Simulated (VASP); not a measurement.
# Li16Nb16HO48 (a cell with a defect) in VASP: notebook

Li16Nb16HO48 (a cell with a defect) is run at these levels: PBE; tasks: single point.

All numbers are computed with VASP 6.6.1; they aren't measurements. Logs are shortened: lines on timing, memory, paths and dates and some standing lists are left out, and cuts for length are marked.

### 1 The cell of the first run

The cell holds a defect, 81 atoms: a = 11.101 Å, b = 11.101 Å, c = 11.101 Å, α = 55.75°, β = 55.75°, γ = 55.75°.

### 2 Single point, PBE

Contents of INCAR:

```
PREC = Accurate ; ENCUT = 650
EDIFF = 1E-6 ; ISMEAR = -1
SIGMA = 0.01 ; LREAL = Auto
LASPH = T ; NELM = 120
ALGO = Normal ; ISIF = 2
LWAVE = F ; LCHARG = T
GGA = PE ; LELF = T
LVHAR = T ; NBANDS = 318
NELECT = 546.0 ; GGA_COMPAT = F
```

Contents of KPOINTS:

```
regular mesh
0
Gamma
  1 1 1
```

Contents of POSCAR:

```
Li16Nb16HO48
1.0
    5.1899002700      2.9963903200      9.3444465000
   -5.1899002700      2.9963903200      9.3444465000
    0.0000000000     -5.9927806400      9.3444465000
Li Nb O H
16 16 48 1
Direct
    0.3540649206      0.3757680351      0.3502433227
    0.0984979443      0.1145317784      0.1138576965
    0.3555547547      0.3640988496      0.8590663338
    0.1223383482      0.1035969476      0.6075839501
    0.3576410242      0.8624857926      0.3584948811
    0.1095311312      0.6088800329      0.1041386787
    0.3642758192      0.8636179771      0.8445134887
    0.1075553743      0.6114301819      0.6078504420
    0.8599746616      0.3545032915      0.3536530218
    0.6084804624      0.1063613725      0.1018814456
    0.8570274995      0.3582373753      0.8627740973
    0.6126867988      0.0995567074      0.6213116701
    0.8696207212      0.8442996180      0.3625020578
    0.6138779402      0.6030958447      0.1091036879
    0.8662203014      0.8574405566      0.8554100372
    0.6093987984      0.6165278371      0.6086911774
    0.4971689192      0.5021391496      0.4988752640
    0.2522924147      0.2483035134      0.2454234322
    0.5018197110      0.4982107784      1.0011850990
    0.2454802085      0.2512739614      0.7541601566
    0.5147710445      1.0145451953      0.4814703809
    0.2492078434      0.7528945934      0.2444928538
    0.4998716445      0.9967191494      0.9987998105
    0.2572464284      0.7530114463      0.7441223339
    1.0007652914      0.4974781637      0.4987534778
    0.7302137782      0.2375052738      0.2675714491
    0.9941576460      0.5000242587      1.0046690438
    0.7494285420      0.2503087391      0.7472124178
    0.9998717831      0.9992068378      0.4989339687
    0.7463976851      0.7494495742      0.2527796926
    0.9971122542      0.9997543089      1.0000527301
    0.7522649317      0.7489939632      0.7467095643
    0.1439073399      0.3189914364      0.4447450312
    0.3213980989      0.4439360990      0.1406191938
    0.4409958870      0.1230375614      0.3138425178
    0.1880279221      0.0751827864      0.3855460691
    0.3875809821      0.1973692345      0.0654217450
    0.0702111016      0.3935766602      0.1923840082
    0.1409880820      0.3221439715      0.9455793132
    0.3193455199      0.4477576213      0.6397431605
    0.4459287345      0.1383095285      0.8203759108
    0.1863127118      0.0761788036      0.8959849123
    0.3872558160      0.1909296927      0.5796550333
    0.0700349557      0.3904432321      0.6951903690
    0.1388724781      0.8206925162      0.4453567418
    0.3182220552      0.9466541695      0.1409961296
    0.4439594975      0.6409023956      0.3205401283
    0.1962517556      0.5724077313      0.3869624111
    0.3833323070      0.7057396584      0.0641297785
    0.0676405230      0.8913819781      0.1951497659
    0.1393946216      0.8252207097      0.9420042849
    0.3359137285      0.9461545492      0.6321335961
    0.4467262794      0.6429568324      0.8194416287
    0.1980147244      0.5776938892      0.8841002365
    0.3945174077      0.6960690597      0.5653682218
    0.0774873484      0.8967493340      0.6895827851
    0.6334392125      0.3191647727      0.4448574910
    0.8212930648      0.4416765216      0.1403136363
    0.9384017840      0.1402989719      0.3248175797
    0.7288885571      0.0282891600      0.4149606220
    0.8729330954      0.1940930760      0.0837327313
    0.5670311925      0.4193867369      0.1786915289
    0.6377908815      0.3209591671      0.9456685812
    0.8203523587      0.4460075931      0.6378193915
    0.9433130688      0.1438861465      0.8206145861
    0.6941014055      0.0713886689      0.8897175401
    0.8860419419      0.1982955856      0.5692702063
    0.5695521060      0.3899873838      0.6946279347
    0.6461593652      0.8228565949      0.4376396134
    0.8191398306      0.9457861948      0.1355913568
    0.9478395489      0.6385232005      0.3196467719
    0.6965025700      0.5677821774      0.3884152814
    0.8906641934      0.6952228656      0.0716901983
    0.5705224235      0.8881938458      0.1935030462
    0.6379794547      0.8172505296      0.9484573823
    0.8231210312      0.9424269847      0.6493496455
    0.9458558084      0.6409904125      0.8219138913
    0.7004382151      0.5701779086      0.8814956146
    0.8958068648      0.6909262419      0.5698768112
    0.5729533258      0.8885501416      0.6983981383
    0.5539522418      0.2053472772      0.3357469345
```

Potentials or basis: VASP PAW PBE potentials, release 64 (Li_sv, Nb_sv, O, H).

Command:

```sh
cat potpaw_PBE.64/Li_sv/POTCAR potpaw_PBE.64/Nb_sv/POTCAR potpaw_PBE.64/O/POTCAR potpaw_PBE.64/H/POTCAR > POTCAR
mpirun -np 1 vasp_gam > vasp.out
```

OUTCAR:

```text
PREC = Accurate
   ENCUT = 650
   EDIFF = 1E-6
   ISMEAR = -1
   LREAL = Auto
   LASPH = T
   NELM = 120
   ISIF = 2
   GGA = PE
   NELECT = 546.0

 ion  position               nearest neighbor table
   1  0.354  0.376  0.350-  48 1.97  62 2.15  34 2.19  33 2.26  43 2.27
   2  0.098  0.115  0.114-  59 2.05  39 2.10  46 2.14  42 2.24  50 2.27
   3  0.356  0.364  0.859-  37 2.05  54 2.07  68 2.09  39 2.23  40 2.26
   4  0.122  0.104  0.608-  52 2.07  33 2.08  65 2.15  56 2.18
   5  0.358  0.862  0.358-  55 2.07  74 2.08  36 2.09  46 2.25  45 2.27  47 2.28
   6  0.110  0.609  0.104-  34 2.11  71 2.11  51 2.12  54 2.22  38 2.22  73 2.22
   7  0.364  0.864  0.845-  80 2.02  49 2.10  52 2.14  42 2.19  53 2.21  51 2.29
   8  0.108  0.611  0.608-  45 2.06  40 2.09  77 2.10  79 2.20  44 2.27  48 2.27
   9  0.860  0.355  0.354-  67 2.09  38 2.10  72 2.11  59 2.17  58 2.20
  10  0.608  0.106  0.102-  35 2.05  70 2.08  63 2.09  66 2.17  74 2.23  37 2.25
  11  0.857  0.358  0.863-  78 2.03  44 2.10  61 2.11  65 2.23  63 2.26
  12  0.613  0.100  0.621-  41 2.02  76 2.05  57 2.14  80 2.21  60 2.26
  13  0.870  0.844  0.363-  60 1.92  79 2.02  50 2.04  71 2.17  69 2.24
  14  0.614  0.603  0.109-  62 2.00  58 2.05  75 2.08  47 2.12
  15  0.866  0.857  0.855-  73 2.10  56 2.11  66 2.13  76 2.16  77 2.22
  16  0.609  0.617  0.609-  53 2.06  69 2.07  64 2.08  55 2.27
  17  0.497  0.502  0.499-  47 1.87  40 1.87  57 1.91  55 2.14  72 2.16  68 2.17
  18  0.252  0.248  0.245-  37 1.87  36 1.88  38 1.91  35 2.05  34 2.16  33 2.20
  19  0.502  0.498  0.001-  63 1.87  34 1.89  53 1.91  62 2.03  78 2.18  49 2.21
  20  0.245  0.251  0.754-  42 1.88  44 1.88  43 1.88  39 2.14  41 2.17  40 2.18
  21  0.515  0.015  0.481-  35 1.91  81 1.92  69 1.94  52 1.96  60 2.13  43 2.14  80 2.26
  22  0.249  0.753  0.244-  49 1.86  50 1.88  48 1.89  46 2.15  47 2.19  45 2.19
  23  0.500  0.997  0.999-  75 1.87  41 1.88  46 1.89  74 2.16  66 2.18  37 2.18
  24  0.257  0.753  0.744-  54 1.88  56 1.89  55 1.89  53 2.13  51 2.18  52 2.19
  25  0.001  0.497  0.499-  71 1.88  33 1.88  64 1.88  79 2.16  44 2.17  48 2.19
  26  0.730  0.238  0.268-  81 1.83  61 1.87  60 1.95  62 2.00  57 2.09  59 2.23  58 2.35
  27  0.994  0.500  0.005-  58 1.85  77 1.89  39 1.90  38 2.13  73 2.15  54 2.27
  28  0.749  0.250  0.747-  67 1.86  68 1.88  66 1.89  64 2.17  65 2.17  63 2.19
  29  1.000  0.999  0.499-  45 1.87  59 1.88  76 1.89  36 2.12  56 2.18  67 2.19
  30  0.746  0.749  0.253-  74 1.88  72 1.88  73 1.90  69 2.10  70 2.17  71 2.19
  31  0.997  1.000  0.000-  51 1.87  70 1.87  65 1.89  42 2.15  50 2.16  61 2.21
  32  0.752  0.749  0.747-  80 1.86  78 1.87  79 1.89  76 2.17  77 2.18  75 2.20
  33  0.144  0.319  0.445-  25 1.88   4 2.08  18 2.20   1 2.26
  34  0.321  0.444  0.141-  19 1.89   6 2.11  18 2.16   1 2.19
  35  0.441  0.123  0.314-  21 1.91  10 2.05  18 2.05
  36  0.188  0.075  0.386-  18 1.88   5 2.09  29 2.12
  37  0.388  0.197  0.065-  18 1.87   3 2.05  23 2.18  10 2.25
  38  0.070  0.394  0.192-  18 1.91   9 2.10  27 2.13   6 2.22
  39  0.141  0.322  0.946-  27 1.90   2 2.10  20 2.14   3 2.23
  40  0.319  0.448  0.640-  17 1.87   8 2.09  20 2.18   3 2.26
  41  0.446  0.138  0.820-  23 1.88  12 2.02  20 2.17
  42  0.186  0.076  0.896-  20 1.88  31 2.15   7 2.19   2 2.24
  43  0.387  0.191  0.580-  20 1.88  21 2.14   1 2.27
[... 22 lines left out ...]
  66  0.694  0.071  0.890-  28 1.89  15 2.13  10 2.17  23 2.18
  67  0.886  0.198  0.569-  28 1.86   9 2.09  29 2.19
  68  0.570  0.390  0.695-  28 1.88   3 2.09  17 2.17
  69  0.646  0.823  0.438-  21 1.94  16 2.07  30 2.10  13 2.24
  70  0.819  0.946  0.136-  31 1.87  10 2.08  30 2.17
  71  0.948  0.639  0.320-  25 1.88   6 2.11  13 2.17  30 2.19
  72  0.697  0.568  0.388-  30 1.88   9 2.11  17 2.16
  73  0.891  0.695  0.072-  30 1.90  15 2.10  27 2.15   6 2.22
  74  0.571  0.888  0.194-  30 1.88   5 2.08  23 2.16  10 2.23
  75  0.638  0.817  0.948-  23 1.87  14 2.08  32 2.20
  76  0.823  0.942  0.649-  29 1.89  12 2.05  15 2.16  32 2.17
  77  0.946  0.641  0.822-  27 1.89   8 2.10  32 2.18  15 2.22
  78  0.700  0.570  0.881-  32 1.87  11 2.03  19 2.18
  79  0.896  0.691  0.570-  32 1.89  13 2.02  25 2.16   8 2.20
  80  0.573  0.889  0.698-  32 1.86   7 2.02  12 2.21  21 2.26
  81  0.554  0.205  0.336-  26 1.83  21 1.92

  LATTYP: Found a trigonal (rhomboedric) cell.
 ALAT       =    11.1009954578
[... 243 lines left out ...]
 ===========================================

 Found      1 irreducible k-points:

 Following reciprocal coordinates:
            Coordinates               Weight
  0.000000  0.000000  0.000000      1.000000
   k-points           NKPTS =      1   k-points in BZ     NKDIM =      1   number of bands    NBANDS=    318
   number of dos      NEDOS =    301   number of ions     NIONS =     81
   total plane-waves  NPLWV = 884736
   dimension x,y,z NGX =    96 NGY =   96 NGZ =   96
   dimension x,y,z NGXF=   192 NGYF=  192 NGZF=  192
   ions per type =              16  16  48   1
   NGX,Y,Z   is equivalent  to a cutoff of  14.38, 14.38, 14.38 a.u.
   NGXF,Y,Z  is equivalent  to a cutoff of  28.75, 28.75, 28.75 a.u.
 SYSTEM =  unknown system
   PREC   = accura    normal or accurate (medium, high low for compatibility)
   ISTART =      0    job   : 0-new  1-cont  2-samecut
   ICHARG =      2    charge: 1-file 2-atom 10-const
   ISPIN  =      1    spin polarized calculation?
   LNONCOLLINEAR =      F non collinear calculations
   LSORBIT =      F    spin-orbit coupling
   LASPH  =      T    aspherical Exc in radial PAW
   ENCUT  =  650.0 eV  47.77 Ry    6.91 a.u.  23.08 23.08 23.08*2*pi/ulx,y,z
   NELM   =    120;   NELMIN=  2; NELMDL= -5     # of ELM steps
   EDIFF  = 0.1E-05   stopping-criterion for ELM
   LREAL  =      T    real-space projection
   EDIFFG = 0.1E-04   stopping-criterion for IOM
   NSW    =      0    number of steps for IOM
[... 5 lines left out ...]
   TEBEG  =    0.0;   TEEND  =   0.0 temperature during run
   PSTRESS=    0.0 pullay stress
   NELECT =     546.0000    total number of electrons
   NUPDOWN=      -1.0000    fix difference up-down
   EMIN   =  10.00;   EMAX   =-10.00  energy-range for DOS
   EFERMI =   0.00;   METHOD = LEGACY
   ISMEAR =    -1;   SIGMA  =   0.01  broadening in eV -4-tet -1-fermi 0-gaus
   EFERMI_NEDOS =   21; number of points for ismear=-14 and -15
   IALGO  =     38    algorithm
   IMIX   =      4    mixing-type and parameters
     AMIX     =   0.40;   BMIX     =  1.00
     AMIX_MAG =   1.60;   BMIX_MAG =  1.00
  volume/ion in A,a.u.               =      10.76        72.64
  Fermi-wavevector in a.u.,A,eV,Ry     =   1.400613  2.646776 26.690795  1.961718
  Thomas-Fermi vector in A             =   2.523557
   LORBIT       =      0    0 simple, 1 ext, 2 COOP (PROOUT), +10 PAW based schemes
   GGA     = PE    functional components
   LHFCALC =     F    Hartree Fock is set to
   AEXX    =    0.0000 exact exchange contribution
   IVDW    =     0    specifies the selected vdW correction
   LEPSILON=     F    determine dielectric tensor
   LRPA    =     F    only Hartree local field effects (RPA)
 non-spin polarized calculation
  energy-cutoff  :      650.00
  volume of cell :      871.89
 maximum number of plane-waves:     16415
 NGX is ok and might be reduce to    96
   NGX = 47   NGY = 47   NGZ = 47

 number of electron     545.9999996 magnetization

 Free energy of the ion-electron system (eV)
  ---------------------------------------------------
  ext. energy  EPLUGINS =         0.00000000
  ---------------------------------------------------
  free energy    TOTEN  =      -635.24350239 eV

  energy without entropy =     -635.24350239  energy(sigma->0) =     -635.24350239

 E-fermi :   4.9645     XC(G=0): -10.7039

 val. band max:        4.5462873695   @ k =   0.0000   0.0000   0.0000
 cond. band min:       6.8731287168   @ k =   0.0000   0.0000   0.0000
 fundamental gap:      2.3268413473
 Fermi energy:         4.9644801290

 k-point     1 :       0.0000    0.0000    0.0000
  band No.  band energies     occupation
      1     -51.0100      2.00000
      2     -50.9169      2.00000
      3     -50.9123      2.00000
      4     -50.9109      2.00000
      5     -50.9082      2.00000
      6     -50.9016      2.00000
[... 277 lines left out ...]
    284       7.3264      0.00000
    285       7.3829      0.00000
 [bands above 285 left out]

------------------------ aborting loop because EDIFF is reached ----------------------------------------

  FORCE on cell =-STRESS in cart. coord.  units (eV):
  Direction    XX          YY          ZZ          XY          YZ          ZX
  --------------------------------------------------------------------------------------
  -------------------------------------------------------------------------------------
  Total       10.0205560      5.7967673      8.4585460     -1.5232978     -3.1092764      0.4423603
  in kB       18.4136622     10.6520751     15.5433300     -2.7991951     -5.7135717      0.8128764
  external PRESSURE =      14.8696891 kB  Pullay stress =       0.0000000 kB

 VOLUME and BASIS-vectors are now :
 -----------------------------------------------------------------------------
  energy-cutoff  :      650.00
  volume of cell :      871.89
      direct lattice vectors                 reciprocal lattice vectors
     5.189900270  2.996390320  9.344446500     0.096340965  0.055622482  0.035671811
    -5.189900270  2.996390320  9.344446500    -0.096340965  0.055622482  0.035671811
     0.000000000 -5.992780640  9.344446500     0.000000000 -0.111244964  0.035671811

 POSITION                                       TOTAL-FORCE (eV/Angst)
 -----------------------------------------------------------------------------------
     -0.11264      0.08793     10.09271        -0.008668      0.009320      0.005955
     -0.08321     -0.04400      3.05458         0.001489      0.001976      0.005876
     -0.04434     -2.99183     14.75226        -0.005582      0.003035     -0.000504
      0.09727     -2.96413      7.78878        -0.000159     -0.000294      0.002317
     -2.62009      1.50760     14.75135        -0.010114      0.004171     -0.002033
     -2.59157      1.52856      7.68627         0.001538      0.002851     -0.006955
[... 73 lines left out ...]
     -1.63792      0.19389     20.18308         0.001736      0.001454     -0.010773
      1.80922      0.26310     10.23260         0.039536      0.029926     -0.059943
 -----------------------------------------------------------------------------------
    total drift:                               -0.008899     -0.008476      0.011525

  FREE ENERGIE OF THE ION-ELECTRON SYSTEM (eV)
  ---------------------------------------------------
  free  energy   TOTEN  =      -635.2435023902 eV

  energy  without entropy=     -635.2435023902  energy(sigma->0) =     -635.24350239
```

It took 39 min on 1 thread of Intel Xeon 8259CL, shared host; peak memory 1.7 GiB.

Results:

| Quantity | Value |
| --- | --- |
| Free energy | -635.2435 eV |
| Largest force | 0.078 eV/Å |

Forces on the atoms (eV/Å):
```
Li  -0.009  0.009  0.006
Li   0.001  0.002  0.006
Li  -0.006  0.003 -0.001
Li   0.000  0.000  0.002
Li  -0.010  0.004 -0.002
Li   0.002  0.003 -0.007
Li   0.001  0.001 -0.002
Li  -0.007 -0.001  0.000
Li   0.000  0.006 -0.002
Li   0.002 -0.002 -0.007
Li  -0.001 -0.002  0.000
Li   0.002  0.001 -0.002
Li   0.008 -0.007 -0.003
Li   0.001 -0.001  0.007
Li   0.000 -0.002  0.002
Li  -0.001  0.002  0.004
Nb   0.010  0.014  0.028
Nb  -0.031 -0.011  0.012
Nb  -0.012  0.000  0.029
Nb   0.004  0.007  0.038
Nb  -0.018  0.008 -0.007
Nb  -0.021 -0.008  0.034
Nb  -0.008 -0.008  0.034
Nb  -0.003  0.013  0.034
Nb  -0.001 -0.002  0.031
Nb   0.000  0.001  0.024
Nb  -0.009  0.021  0.025
Nb  -0.021 -0.010  0.035
Nb  -0.015 -0.006  0.031
Nb  -0.016 -0.002  0.037
Nb  -0.018 -0.001  0.031
Nb   0.004 -0.005  0.030
O    0.004  0.010 -0.013
O    0.022  0.003  0.000
O    0.019 -0.028 -0.010
O   -0.010  0.007 -0.012
O    0.008  0.001 -0.014
O    0.024  0.002  0.005
O   -0.006  0.009 -0.008
O    0.006 -0.012 -0.015
O   -0.003 -0.005 -0.017
O   -0.007  0.002 -0.011
O    0.009  0.005 -0.002
O    0.008  0.008 -0.008
O    0.002  0.008 -0.013
O    0.008  0.006 -0.005
O   -0.012 -0.006 -0.008
O   -0.012 -0.002 -0.008
O    0.006  0.000 -0.014
O    0.012  0.007 -0.002
O    0.002  0.007 -0.016
O    0.006 -0.003 -0.002
O    0.000 -0.017 -0.008
O   -0.005 -0.002 -0.008
O    0.001 -0.012 -0.003
O    0.012  0.005 -0.001
O   -0.015  0.002 -0.016
O    0.009 -0.003 -0.006
O   -0.002 -0.015 -0.008
O   -0.016 -0.020  0.014
O    0.012  0.000 -0.018
O   -0.019 -0.010 -0.006
O    0.000  0.007 -0.010
O    0.010  0.002 -0.009
O    0.003 -0.013 -0.004
O   -0.008  0.001 -0.007
O    0.013 -0.002 -0.017
O    0.010  0.005 -0.005
O    0.004  0.017 -0.008
O    0.011  0.002 -0.012
O    0.000 -0.007 -0.012
O   -0.008  0.000 -0.011
O    0.012 -0.007 -0.012
O    0.017  0.009 -0.008
O   -0.002  0.005 -0.009
O    0.012  0.002 -0.005
O   -0.001 -0.008 -0.008
O   -0.008 -0.007 -0.003
O    0.005 -0.015 -0.008
O    0.002  0.001 -0.011
H    0.040  0.030 -0.060
```

Levels at points of the mesh, in eV from the Fermi level:
```csv
k point,band 269,band 270,band 271,band 272,band 273,band 274,band 275,band 276,band 277,band 278
"(0.00, 0.00, 0.00)",-1.70,-1.67,-1.52,-1.50,-0.42,1.91,1.96,2.00,2.07,2.10
```

Caveat: the k points lie up to 0.73 Å⁻¹ apart; the cell carries a net charge on a neutralising background, which shifts energy and pressure; the cell is charged against a uniform background, so pressure and absolute levels hang on convention.

(Continued in part 2 of 2.)
